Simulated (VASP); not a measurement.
A run of VASP 6.6.1 is set up as follows.

The input INCAR:

```
PREC = Accurate
ENCUT = 500
EDIFF = 1E-6
ISMEAR = -1
SIGMA = 0.05
LREAL = False
LASPH = True
NELM = 120
ALGO = Normal
ISIF = 2
LWAVE = False
LCHARG = False
GGA = PE
NBANDS = 16
GGA_COMPAT = False
```

Contents of KPOINTS:

```
regular mesh
0
Gamma
  8 8 8
```

File POSCAR:

```
TiTe
1.0
    0.0000000000      2.9878030777      2.9878030777
    2.9878030777      0.0000000000      2.9878030777
    2.9878030777      2.9878030777      0.0000000000
Ti Te
1 1
Direct
    0.5000000000      0.5000000000      0.5000000000
    0.0000000000      0.0000000000      0.0000000000
```

Potentials or basis: VASP PAW PBE potentials, release 64 (Ti_sv, Te).

Run with:

```sh
$ cat potpaw_PBE.64/Ti_sv/POTCAR potpaw_PBE.64/Te/POTCAR > POTCAR
$ mpirun -np 1 vasp_std > vasp.out
```

Question: What does it give for the band gap on the k mesh?

Answer: Zero (band 9 reaches 7.64 eV, above the bottom of band 10 at 6.82 eV).

Question: Estimate the pressure.

Answer: -8.9 GPa.

Caveat: spin-orbit coupling is left out, which moves the levels of the heavy elements.

Time and hardware: the PBE single point behind this (2 atoms in its input) took 36 s on one MPI rank of Intel Xeon 6975P-C. The host was shared with other jobs.
